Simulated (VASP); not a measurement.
# RaSe (F-43m) in VASP: a series of runs

The runs below take RaSe through single point, with PBEsol.

All numbers are computed with VASP 6.6.1; they aren't measurements. Logs are shortened: lines on timing, memory, paths and dates and some standing lists are left out, and cuts for length are marked.

**1. The cell of the first run**

It takes space group F-43m (No. 216, cubic). The conventional cell has a = 7.414 Å, b = 7.414 Å, c = 7.414 Å, α = 90.00°, β = 90.00°, γ = 90.00°. Ra (site symmetry -43m) has 4 Se at 3.21 Å within 4.2 Å. Within 4.2 Å of Se (site symmetry -43m) lie 4 Ra at 3.21 Å.

**2. Single point, PBEsol**

Input file INCAR:

```
SYSTEM = RaSe
PREC     = Accurate       ! precision mode
ENCUT    = 500            ! plane-wave cutoff, eV
EDIFF    = 1E-6           ! SCF threshold, eV
ISMEAR   = -1             ! smearing method
SIGMA    = 0.025          ! smearing width, eV
LREAL    = .FALSE.        ! projectors in reciprocal space
LASPH    = .TRUE.         ! aspherical terms in the spheres
NELM     = 120            ! most SCF steps
ALGO     = Normal         ! electronic algorithm
ISIF     = 2              ! what is computed and relaxed
LWAVE    = .FALSE.        ! write WAVECAR
LCHARG   = .FALSE.        ! write CHGCAR
GGA      = PS             ! functional
NBANDS   = 15             ! bands
GGA_COMPAT= .FALSE.
```

Input file KPOINTS:

```
Automatic mesh
0
G
  6 6 6
  0 0 0
```

Input file POSCAR:

```
RaSe
1.0
    0.0000000000      3.7070114658      3.7070114658
    3.7070114658      0.0000000000      3.7070114658
    3.7070114658      3.7070114658      0.0000000000
Ra Se
1 1
Direct
    0.0000000000      0.0000000000      0.0000000000
    0.2500000000      0.2500000000      0.2500000000
```

Potentials or basis: VASP PAW PBE potentials, release 64 (Ra_sv, Se).

Launch:

```console
$ cat potpaw_PBE.64/Ra_sv/POTCAR potpaw_PBE.64/Se/POTCAR > POTCAR
$ mpirun -np 1 vasp_std > vasp.out
```

OUTCAR:

```text
SYSTEM = RaSe
   PREC = Accurate
   ENCUT = 500
   EDIFF = 1E-6
   ISMEAR = -1
   LREAL = .FALSE.
   LASPH = .TRUE.
   NELM = 120
   ISIF = 2
   GGA = PS

 ion  position               nearest neighbor table
   1  0.000  0.000  0.000-   2 3.21   2 3.21   2 3.21   2 3.21
   2  0.250  0.250  0.250-   1 3.21   1 3.21   1 3.21   1 3.21

  LATTYP: Found a face centered cubic cell.
 ALAT       =     7.4140229316

  Lattice vectors:

 A1 = (   0.0000000000,   3.7070114658,   3.7070114658)
 A2 = (   3.7070114658,   0.0000000000,   3.7070114658)
 A3 = (   3.7070114658,   3.7070114658,   0.0000000000)

Analysis of symmetry for initial positions (statically):
=====================================================================
 Subroutine PRICEL returns:
 Original cell was already a primitive cell.

 Routine SETGRP: Setting up the symmetry group for a
 face centered cubic supercell.

 Subroutine GETGRP returns: Found 24 space group operations
 (whereof 24 operations were pure point group operations)
 out of a pool of 48 trial point group operations.

The static configuration has the point symmetry T_d .

Analysis of symmetry for dynamics (positions and initial velocities):
=====================================================================
 Subroutine PRICEL returns:
 Original cell was already a primitive cell.

 Routine SETGRP: Setting up the symmetry group for a
 face centered cubic supercell.

 Subroutine GETGRP returns: Found 24 space group operations
 (whereof 24 operations were pure point group operations)
 out of a pool of 48 trial point group operations.

The dynamic configuration has the point symmetry T_d .

 Subroutine INISYM returns: Found 24 space group operations
 (whereof 24 operations are pure point group operations),
 and found     1 'primitive' translations

----------------------------------------------------------------------------------------

                                     Primitive cell

  volume of cell :     101.8830

  direct lattice vectors                    reciprocal lattice vectors
     0.000000000  3.707011466  3.707011466    -0.134879540  0.134879540  0.134879540
     3.707011466  0.000000000  3.707011466     0.134879540 -0.134879540  0.134879540
     3.707011466  3.707011466  0.000000000     0.134879540  0.134879540 -0.134879540

  length of vectors
     5.242505891  5.242505891  5.242505891     0.233618216  0.233618216  0.233618216

  position of ions in fractional coordinates (direct lattice)
     0.000000000  0.000000000  0.000000000
     0.250000000  0.250000000  0.250000000

  ion indices of the primitive-cell ions
   primitive index   ion index
                 1           1
                 2           2

----------------------------------------------------------------------------------------

 KPOINTS: Automatic mesh

Automatic generation of k-mesh.
 Grid dimensions read from file:
 generate k-points for:    6    6    6

 Generating k-lattice:

  Cartesian coordinates                     Fractional coordinates (reciprocal lattice)
    -0.022479923  0.022479923  0.022479923     0.166666667  0.000000000  0.000000000
     0.022479923 -0.022479923  0.022479923     0.000000000  0.166666667  0.000000000
     0.022479923  0.022479923 -0.022479923     0.000000000  0.000000000  0.166666667

  Length of vectors
     0.038936369  0.038936369  0.038936369

  Shift w.r.t. Gamma in fractional coordinates (k-lattice)
     0.000000000  0.000000000  0.000000000

 Subroutine IBZKPT returns following result:
 ===========================================

 Found     16 irreducible k-points:

 Following reciprocal coordinates:
            Coordinates               Weight
  0.000000  0.000000  0.000000      1.000000
  0.166667  0.000000  0.000000      8.000000
  0.333333  0.000000  0.000000      8.000000
  0.500000  0.000000  0.000000      4.000000
  0.166667  0.166667  0.000000      6.000000
  0.333333  0.166667  0.000000     24.000000
[... 8 lines left out ...]
 -0.333333  0.333333  0.166667     24.000000
 -0.333333  0.500000  0.166667     12.000000
   k-points           NKPTS =     16   k-points in BZ     NKDIM =     16   number of bands    NBANDS=     15
   number of dos      NEDOS =    301   number of ions     NIONS =      2
   total plane-waves  NPLWV =  64000
   dimension x,y,z NGX =    40 NGY =   40 NGZ =   40
   dimension x,y,z NGXF=    80 NGYF=   80 NGZF=   80
   ions per type =               1   1
   NGX,Y,Z   is equivalent  to a cutoff of  12.68, 12.68, 12.68 a.u.
   NGXF,Y,Z  is equivalent  to a cutoff of  25.37, 25.37, 25.37 a.u.
 SYSTEM =  RaSe
   PREC   = accura    normal or accurate (medium, high low for compatibility)
   ISTART =      0    job   : 0-new  1-cont  2-samecut
   ICHARG =      2    charge: 1-file 2-atom 10-const
   ISPIN  =      1    spin polarized calculation?
   LNONCOLLINEAR =      F non collinear calculations
   LSORBIT =      F    spin-orbit coupling
   LASPH  =      T    aspherical Exc in radial PAW
   ENCUT  =  500.0 eV  36.75 Ry    6.06 a.u.   9.56  9.56  9.56*2*pi/ulx,y,z
   NELM   =    120;   NELMIN=  2; NELMDL= -5     # of ELM steps
   EDIFF  = 0.1E-05   stopping-criterion for ELM
   LREAL  =      F    real-space projection
   EDIFFG = 0.1E-04   stopping-criterion for IOM
   NSW    =      0    number of steps for IOM
   IBRION =     -1    ionic relax: 0-MD 1-quasi-New 2-CG
   NFREE  =      0    steps in history (QN), initial steepest desc. (CG)
   ISIF   =      2    stress and relaxation
   ISYM   =      2    0-nonsym 1-usesym 2-fastsym
   POTIM  = 0.5000    time-step for ionic-motion
   TEBEG  =    0.0;   TEEND  =   0.0 temperature during run
   PSTRESS=    0.0 pullay stress
   NELECT =      16.0000    total number of electrons
   NUPDOWN=      -1.0000    fix difference up-down
   EMIN   =  10.00;   EMAX   =-10.00  energy-range for DOS
   EFERMI =   0.00;   METHOD = LEGACY
   ISMEAR =    -1;   SIGMA  =   0.03  broadening in eV -4-tet -1-fermi 0-gaus
   EFERMI_NEDOS =   21; number of points for ismear=-14 and -15
   IALGO  =     38    algorithm
   IMIX   =      4    mixing-type and parameters
     AMIX     =   0.40;   BMIX     =  1.00
     AMIX_MAG =   1.60;   BMIX_MAG =  1.00
  volume/ion in A,a.u.               =      50.94       343.77
  Fermi-wavevector in a.u.,A,eV,Ry     =   0.883244  1.669090 10.614186  0.780121
  Thomas-Fermi vector in A             =   2.003984
   LORBIT       =      0    0 simple, 1 ext, 2 COOP (PROOUT), +10 PAW based schemes
   GGA     = PS    functional components
   LHFCALC =     F    Hartree Fock is set to
   AEXX    =    0.0000 exact exchange contribution
   IVDW    =     0    specifies the selected vdW correction
   LEPSILON=     F    determine dielectric tensor
   LRPA    =     F    only Hartree local field effects (RPA)
 non-spin polarized calculation
  energy-cutoff  :      500.00
  volume of cell :      101.88
 maximum number of plane-waves:      2637
 NGX is ok and might be reduce to    40
   NGX = 19   NGY = 19   NGZ = 19

 number of electron      15.9999998 magnetization

 Free energy of the ion-electron system (eV)
  ---------------------------------------------------
  ext. energy  EPLUGINS =         0.00000000
  ---------------------------------------------------
  free energy    TOTEN  =        -8.67791684 eV

  energy without entropy =       -8.67791684  energy(sigma->0) =       -8.67791684

 E-fermi :   0.9416     XC(G=0):  -7.3127

 val. band max:        0.3076179871   @ k =  -0.3333   0.5000   0.1667
 cond. band min:       2.2130311393   @ k =   0.0000   0.0000   0.0000
 fundamental gap:      1.9054131522
 Fermi energy:         0.9415713205

 k-point     1 :       0.0000    0.0000    0.0000
  band No.  band energies     occupation
      1     -28.0318      2.00000
      2     -10.1471      2.00000
      3      -9.7782      2.00000
      4      -9.7782      2.00000
      5      -9.7782      2.00000
      6      -0.3956      2.00000
      7      -0.3956      2.00000
      8      -0.3956      2.00000
      9       2.2130      0.00000
     10       5.2998      0.00000
     11       5.2998      0.00000
     12       6.7714      0.00000
     13       6.7714      0.00000
     14       6.7714      0.00000
     15       9.5281      0.00000

 k-point     2 :       0.1667    0.0000    0.0000
  band No.  band energies     occupation
      1     -28.0302      2.00000
      2     -10.5099      2.00000
      3      -9.7896      2.00000
      4      -9.7896      2.00000
      5      -9.4032      2.00000
      6      -0.5220      2.00000
      7      -0.3254      2.00000
      8      -0.3254      2.00000
      9       2.8431      0.00000
     10       5.0530      0.00000
     11       5.0530      0.00000
     12       6.4720      0.00000
     13       7.3947      0.00000
     14       7.3947      0.00000
     15       8.0338      0.00000

 k-point     3 :       0.3333    0.0000    0.0000
  band No.  band energies     occupation
      1     -28.0271      2.00000
      2     -10.8614      2.00000
      3      -9.8121      2.00000
      4      -9.8121      2.00000
      5      -9.0349      2.00000
      6      -0.5377      2.00000
      7      -0.1926      2.00000
      8      -0.1926      2.00000
      9       3.8984      0.00000
     10       5.0547      0.00000
     11       5.0547      0.00000
     12       5.6996      0.00000
     13       7.0420      0.00000
     14       7.2994      0.00000
     15       7.2994      0.00000

 k-point     4 :       0.5000    0.0000    0.0000
  band No.  band energies     occupation
      1     -28.0255      2.00000
      2     -10.9893      2.00000
      3      -9.8233      2.00000
      4      -9.8233      2.00000
      5      -8.9027      2.00000
      6      -0.4513      2.00000
      7      -0.1311      2.00000
      8      -0.1311      2.00000
      9       4.3959      0.00000
     10       4.7904      0.00000
     11       5.3615      0.00000
     12       5.3615      0.00000
     13       6.5468      0.00000
     14       6.5468      0.00000
     15       8.2391      0.00000
[... 163 lines left out ...]
 k-point    14 :       0.5000    0.3333    0.1667
  band No.  band energies     occupation
      1     -28.0250      2.00000
      2     -10.9964      2.00000
      3      -9.9041      2.00000
      4      -9.8498      2.00000
      5      -8.7809      2.00000
      6      -0.6917      2.00000
      7      -0.0745      2.00000
      8       0.0869      2.00000
      9       3.8595      0.00000
     10       4.5491      0.00000
     11       5.7358      0.00000
     12       5.9900      0.00000
     13       7.1955      0.00000
     14       7.3719      0.00000
     15       7.9474      0.00000

 k-point    15 :      -0.3333    0.3333    0.1667
  band No.  band energies     occupation
      1     -28.0240      2.00000
      2     -11.0593      2.00000
      3      -9.9337      2.00000
      4      -9.8655      2.00000
      5      -8.6809      2.00000
      6      -0.5522      2.00000
      7      -0.1658      2.00000
      8       0.1832      2.00000
      9       3.6815      0.00000
     10       4.5628      0.00000
     11       5.6405      0.00000
     12       6.4552      0.00000
     13       6.9142      0.00000
     14       7.6840      0.00000
     15       8.4203      0.00000

 k-point    16 :      -0.3333    0.5000    0.1667
  band No.  band energies     occupation
      1     -28.0235      2.00000
      2     -11.0907      2.00000
      3      -9.9256      2.00000
      4      -9.8910      2.00000
      5      -8.6345      2.00000
      6      -0.7292      2.00000
      7      -0.0093      2.00000
      8       0.3076      2.00000
      9       3.5235      0.00000
     10       4.4617      0.00000
     11       6.1285      0.00000
     12       6.4039      0.00000
     13       7.5119      0.00000
     14       7.6094      0.00000
     15       7.9646      0.00000

------------------------ aborting loop because EDIFF is reached ----------------------------------------

  FORCE on cell =-STRESS in cart. coord.  units (eV):
  Direction    XX          YY          ZZ          XY          YZ          ZX
  --------------------------------------------------------------------------------------
  -------------------------------------------------------------------------------------
  Total        0.0169959      0.0169959      0.0169959      0.0000000      0.0000000     -0.0000000
  in kB        0.2672711      0.2672711      0.2672711      0.0000000      0.0000000     -0.0000000
  external PRESSURE =       0.2672711 kB  Pullay stress =       0.0000000 kB

 VOLUME and BASIS-vectors are now :
 -----------------------------------------------------------------------------
  energy-cutoff  :      500.00
  volume of cell :      101.88
      direct lattice vectors                 reciprocal lattice vectors
     0.000000000  3.707011466  3.707011466    -0.134879540  0.134879540  0.134879540
     3.707011466  0.000000000  3.707011466     0.134879540 -0.134879540  0.134879540
     3.707011466  3.707011466  0.000000000     0.134879540  0.134879540 -0.134879540

 POSITION                                       TOTAL-FORCE (eV/Angst)
 -----------------------------------------------------------------------------------
      0.00000      0.00000      0.00000         0.000000     -0.000000      0.000000
      1.85351      1.85351      1.85351        -0.000000      0.000000     -0.000000
 -----------------------------------------------------------------------------------
    total drift:                                0.000000      0.000000      0.000000

  FREE ENERGIE OF THE ION-ELECTRON SYSTEM (eV)
  ---------------------------------------------------
  free  energy   TOTEN  =        -8.6779168356 eV

  energy  without entropy=       -8.6779168356  energy(sigma->0) =       -8.67791684
```

It took 45 s on 1 thread of AMD EPYC 7R43 (Zen 3), shared host; peak memory 0.22 GiB.

Results:

| Quantity | Value |
| --- | --- |
| Free energy | -8.6779 eV |
| Pressure | 0.0 GPa |
| Band gap on the k mesh | 1.91 eV (least direct gap 2.61 eV) |

Caveat: the PAW data sets were made with another functional, which shifts forces and pressure a little; spin-orbit coupling is left out, which moves the levels of the heavy elements. A k mesh can miss the band edges.

**3. Single point, PBEsol (51.96 Å³/atom)**

This run uses another cell than the first one, of 51.96 Å³/atom.

Input file INCAR:

```
SYSTEM = RaSe
PREC = Accurate
ENCUT = 500
EDIFF = 1E-6
ISMEAR = 0
SIGMA = 0.05
LREAL = .FALSE.
LASPH = .TRUE.
NELM = 120
ALGO = Normal
ISIF = 2
LWAVE = .FALSE.
LCHARG = .TRUE.
GGA = PS
LELF = .TRUE.
LVHAR = .TRUE.
NBANDS = 15
GGA_COMPAT = .FALSE.
```

KPOINTS is that of step 2.

Input file POSCAR:

```
RaSe
1.0
    0.0000000000      3.7315619261      3.7315619261
    3.7315619261      0.0000000000      3.7315619261
    3.7315619261      3.7315619261      0.0000000000
Ra Se
1 1
Direct
    0.0000000000      0.0000000000      0.0000000000
    0.2500000000      0.2500000000      0.2500000000
```

Potentials or basis: VASP PAW PBE potentials, release 64 (Ra_sv, Se).

Launch:

```console
$ cat potpaw_PBE.64/Ra_sv/POTCAR potpaw_PBE.64/Se/POTCAR > POTCAR
$ mpirun -np 1 vasp_std > vasp.out
```

Run time: 42 s. Hardware: 1 thread of AMD EPYC 7R43 (Zen 3), shared host; peak memory 0.22 GiB.

It converged, with:

| Property | Result |
| --- | --- |
| Free energy | -8.6754 eV |
| Pressure | -0.4 GPa |
| Band gap on the k mesh | 1.89 eV (least direct gap 2.56 eV) |

Levels at points of the mesh, in eV from the valence-band top:
| k point | band 6 | band 7 | band 8 | band 9 | band 10 | band 11 |
| --- | --- | --- | --- | --- | --- | --- |
| (0.00, 0.00, 0.00) | -0.67 | -0.67 | -0.67 | 1.89 | 4.97 | 4.97 |
| (0.50, 0.00, 0.00) | -0.75 | -0.41 | -0.41 | 4.07 | 4.46 | 5.03 |
| (0.50, 0.50, 0.00) | -1.24 | 0.00 | 0.00 | 3.23 | 4.19 | 6.14 |

Caveat: the PAW data sets were made with another functional, which shifts forces and pressure a little; spin-orbit coupling is left out, which moves the levels of the heavy elements. A k mesh can miss the band edges.
